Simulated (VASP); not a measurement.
# MgSi4N2 (I422) in VASP: single point with PBE

Aim: the single point of MgSi4N2 with PBE.

All numbers are computed with VASP 6.6.1; they aren't measurements. Logs are shortened: lines on timing, memory, paths and dates and some standing lists are left out, and cuts for length are marked.

## Step 1: The cell of the first run

Symmetry: I422, No. 97, tetragonal system. The conventional cell has a = 6.562 Å, b = 6.562 Å, c = 5.022 Å, α = 90.00°, β = 90.00°, γ = 90.00°. Within 3.7 Å of Mg (site symmetry 422) lie 8 Si at 2.80 Å and 4 N at 3.28 Å. Within 2.5 Å of Si (site symmetry 2) lie 2 N at 1.87 Å. N (site symmetry 222) has 4 Si at 1.87 Å and 2 N at 2.51 Å within 2.6 Å.

The cell was generated, and may not be a known phase.

## Step 2: Single point, PBE

INCAR

```
SYSTEM = MgSi4N2
ALGO     = Normal         ! electronic algorithm
EDIFF    = 1E-6           ! SCF threshold, eV
ENCUT    = 600            ! plane-wave cutoff, eV
GGA      = PE             ! functional
GGA_COMPAT= .False.      
ISIF     = 2              ! what is computed and relaxed
ISMEAR   = 0              ! smearing method
LASPH    = .True.         ! aspherical terms in the spheres
LCHARG   = .True.         ! write CHGCAR
LELF     = .True.         ! ELF
LREAL    = .False.        ! projectors in reciprocal space
LVHAR    = .True.       
LWAVE    = .False.        ! write WAVECAR
NBANDS   = 23             ! bands
NELM     = 120            ! most SCF steps
PREC     = Accurate       ! precision mode
SIGMA    = 0.2            ! smearing width, eV
```

KPOINTS

```
k-points
0
Gamma
  4 4 4
  0 0 0
```

POSCAR

```
MgSi4N2
1.0
   -3.2811204585      3.2811204585      2.5109575448
    3.2811204585     -3.2811204585      2.5109575448
    3.2811204585      3.2811204585     -2.5109575448
Mg Si N
1 4 2
Direct
    0.0000000000      0.0000000000      0.0000000000
    0.8988807097      0.3988807097      0.7977614194
    0.1011192903      0.8988807097      0.5000000000
    0.3988807097      0.6011192903      0.5000000000
    0.6011192903      0.1011192903      0.2022385806
    0.5000000000      0.0000000000      0.5000000000
    0.0000000000      0.5000000000      0.5000000000
```

Potentials or basis: VASP PAW PBE potentials, release 64 (Mg, Si, N).

The run is started by

```bash
$ cat potpaw_PBE.64/Mg/POTCAR potpaw_PBE.64/Si/POTCAR potpaw_PBE.64/N/POTCAR > POTCAR
$ mpirun -np 1 vasp_std > vasp.out
```

OUTCAR:

```text
SYSTEM = MgSi4N2
   EDIFF = 1E-6
   ENCUT = 600
   GGA = PE
   ISIF = 2
   ISMEAR = 0
   LASPH = .True.
   LREAL = .False.
   NELM = 120
   PREC = Accurate

 ion  position               nearest neighbor table
   1  0.000  0.000  0.000-   4 2.80   3 2.80   3 2.80   4 2.80   2 2.80   5 2.80   5 2.80   2 2.80

   2  0.899  0.399  0.798-   7 1.87   6 1.87   5 2.76   1 2.80   1 2.80   5 3.13   5 3.13
   3  0.101  0.899  0.500-   6 1.87   7 1.87   4 2.76   1 2.80   1 2.80   4 3.13   4 3.13
   4  0.399  0.601  0.500-   6 1.87   7 1.87   3 2.76   1 2.80   1 2.80   3 3.13   3 3.13
   5  0.601  0.101  0.202-   6 1.87   7 1.87   2 2.76   1 2.80   1 2.80   2 3.13   2 3.13
   6  0.500  0.000  0.500-   5 1.87   2 1.87   4 1.87   3 1.87
   7  0.000  0.500  0.500-   2 1.87   5 1.87   4 1.87   3 1.87

  LATTYP: Found a body centered tetragonal cell.
 ALAT       =     6.5622409170
 C/A-ratio  =     0.7652744166

  Lattice vectors:

 A1 = (  -3.2811204585,   3.2811204585,   2.5109575448)
 A2 = (   3.2811204585,  -3.2811204585,   2.5109575448)
 A3 = (   3.2811204585,   3.2811204585,  -2.5109575448)

Analysis of symmetry for initial positions (statically):
=====================================================================
 Subroutine PRICEL returns:
 Original cell was already a primitive cell.

 Routine SETGRP: Setting up the symmetry group for a
 body centered tetragonal supercell.

 Subroutine GETGRP returns: Found  8 space group operations
 (whereof  8 operations were pure point group operations)
 out of a pool of 16 trial point group operations.

The static configuration has the point symmetry D_4 .

Analysis of symmetry for dynamics (positions and initial velocities):
=====================================================================
 Subroutine PRICEL returns:
 Original cell was already a primitive cell.

 Routine SETGRP: Setting up the symmetry group for a
 body centered tetragonal supercell.

 Subroutine GETGRP returns: Found  8 space group operations
 (whereof  8 operations were pure point group operations)
 out of a pool of 16 trial point group operations.

The dynamic configuration has the point symmetry D_4 .

 Subroutine INISYM returns: Found  8 space group operations
 (whereof  8 operations are pure point group operations),
 and found     1 'primitive' translations

----------------------------------------------------------------------------------------

[... 93 lines left out ...]
   NSW    =      0    number of steps for IOM
   IBRION =     -1    ionic relax: 0-MD 1-quasi-New 2-CG
   NFREE  =      0    steps in history (QN), initial steepest desc. (CG)
   ISIF   =      2    stress and relaxation
   ISYM   =      2    0-nonsym 1-usesym 2-fastsym
   POTIM  = 0.5000    time-step for ionic-motion
   TEBEG  =    0.0;   TEEND  =   0.0 temperature during run
   PSTRESS=    0.0 pullay stress
   NELECT =      28.0000    total number of electrons
   NUPDOWN=      -1.0000    fix difference up-down
   EMIN   =  10.00;   EMAX   =-10.00  energy-range for DOS
   EFERMI =   0.00;   METHOD = LEGACY
   ISMEAR =     0;   SIGMA  =   0.20  broadening in eV -4-tet -1-fermi 0-gaus
   EFERMI_NEDOS =   21; number of points for ismear=-14 and -15
   IALGO  =     38    algorithm
   IMIX   =      4    mixing-type and parameters
     AMIX     =   0.40;   BMIX     =  1.00
     AMIX_MAG =   1.60;   BMIX_MAG =  1.00
  volume/ion in A,a.u.               =      15.45       104.24
  Fermi-wavevector in a.u.,A,eV,Ry     =   1.043469  1.971871 14.814402  1.088828
  Thomas-Fermi vector in A             =   2.178180
   LORBIT       =      0    0 simple, 1 ext, 2 COOP (PROOUT), +10 PAW based schemes
   GGA     = PE    functional components
   LHFCALC =     F    Hartree Fock is set to
   AEXX    =    0.0000 exact exchange contribution
   IVDW    =     0    specifies the selected vdW correction
   LEPSILON=     F    determine dielectric tensor
   LRPA    =     F    only Hartree local field effects (RPA)
 non-spin polarized calculation
 Gauss-broadening in eV      SIGMA  =   0.20
  energy-cutoff  :      600.00
  volume of cell :      108.13
 maximum number of plane-waves:      3631
   NGX = 21   NGY = 21   NGZ = 21

 number of electron      27.9999997 magnetization

 Free energy of the ion-electron system (eV)
  ---------------------------------------------------
  ext. energy  EPLUGINS =         0.00000000
  ---------------------------------------------------
  free energy    TOTEN  =       -39.02132866 eV

  energy without entropy =      -38.94155222  energy(sigma->0) =      -38.98144044

 E-fermi :   6.4456     XC(G=0):  -9.9627

 val. band max:        6.3999342361   @ k =   0.5000   0.5000  -0.0000
 cond. band min:       6.5312507623   @ k =   0.2500   0.2500  -0.0000
 fundamental gap:      0.1313165261
 Fermi energy:         6.4456400528

 k-point     1 :       0.0000    0.0000    0.0000
  band No.  band energies     occupation
      1     -12.3800      2.00000
      2      -9.5467      2.00000
      3      -4.4186      2.00000
      4      -2.2585      2.00000
      5      -2.2585      2.00000
      6      -1.3924      2.00000
[... 327 lines left out ...]
     22      11.9607      0.00000
     23      13.1367      0.00000

------------------------ aborting loop because EDIFF is reached ----------------------------------------

  FORCE on cell =-STRESS in cart. coord.  units (eV):
  Direction    XX          YY          ZZ          XY          YZ          ZX
  --------------------------------------------------------------------------------------
  -------------------------------------------------------------------------------------
  Total        0.1095050      0.1095050      0.2232340      0.0000000      0.0000000      0.0000000
  in kB        1.6225599      1.6225599      3.3077080      0.0000000      0.0000000      0.0000000
  external PRESSURE =       2.1842759 kB  Pullay stress =       0.0000000 kB

 VOLUME and BASIS-vectors are now :
 -----------------------------------------------------------------------------
  energy-cutoff  :      600.00
  volume of cell :      108.13
      direct lattice vectors                 reciprocal lattice vectors
    -3.281120458  3.281120458  2.510957545     0.000000000  0.152386969  0.199127222
     3.281120458 -3.281120458  2.510957545     0.152386969  0.000000000  0.199127222
     3.281120458  3.281120458 -2.510957545     0.152386969  0.152386969  0.000000000

 POSITION                                       TOTAL-FORCE (eV/Angst)
 -----------------------------------------------------------------------------------
      0.00000      0.00000      0.00000        -0.000000     -0.000000     -0.000000
      0.97699      4.25811      1.25548        -0.045952     -0.045952     -0.000000
      4.25811     -0.97699      1.25548        -0.045952      0.045952     -0.000000
      2.30413      0.97699      1.25548         0.045952     -0.045952      0.000000
     -0.97699      2.30413      1.25548         0.045952      0.045952      0.000000
      0.00000      3.28112      0.00000        -0.000000     -0.000000     -0.000000
      3.28112      0.00000      0.00000        -0.000000     -0.000000     -0.000000
 -----------------------------------------------------------------------------------
    total drift:                                0.000000     -0.000000      0.000000

  FREE ENERGIE OF THE ION-ELECTRON SYSTEM (eV)
  ---------------------------------------------------
  free  energy   TOTEN  =       -39.0213286624 eV

  energy  without entropy=      -38.9415522186  energy(sigma->0) =      -38.98144044
```

stdout:

```text
POSCAR found type information on POSCAR MgSiN
 POSCAR found :  3 types and       7 ions
 scaLAPACK will be used
 LDA part: xc-table for (Slater+PW92), standard interpolation
 POSCAR, INCAR and KPOINTS ok, starting setup
 FFT: planning ... GRIDC
 FFT: planning ... GRID_SOFT
 FFT: planning ... GRID
 WAVECAR not read
 entering main loop
```

Run time: 48 s. Hardware: 1 thread of Intel Xeon 8481C, shared host; peak memory 0.27 GiB.

What came out:

```yaml
Free_energy: -39.0213 eV
Pressure: 0.2 GPa
Largest_force: 0.065 eV/Å
Band_gap_on_the_k_mesh: zero (bands 14 and 15 overlap by 0.57 eV)
```

Forces in eV/Å, atoms in the order of the input:
```
Mg   0.000  0.000  0.000
Si  -0.046 -0.046  0.000
Si  -0.046  0.046  0.000
Si   0.046 -0.046  0.000
Si   0.046  0.046  0.000
N    0.000  0.000  0.000
N    0.000  0.000  0.000
```

Levels at points of the mesh, in eV from the Fermi level:
```tsv
k point	band 11	band 12	band 13	band 14	band 15	band 16	band 17	band 18
(0.00, 0.00, 0.00)	-3.04	-3.04	-0.56	-0.14	-0.14	0.72	2.11	2.21
(0.50, 0.00, 0.00)	-2.79	-2.69	-1.94	-1.70	1.28	1.31	2.61	2.68
(0.50, 0.50, 0.00)	-3.23	-2.25	-2.12	-1.14	-0.05	1.51	1.88	2.05
(0.50, 0.50, 0.50)	-2.73	-2.73	-1.95	-1.26	-0.13	-0.13	0.72	2.30
```

Caveat: the k points lie up to 0.39 Å⁻¹ apart, too coarse for converged energies and pressures of a metal.

The gap in the log of VASP goes by the Fermi energy; the results here count the filled bands.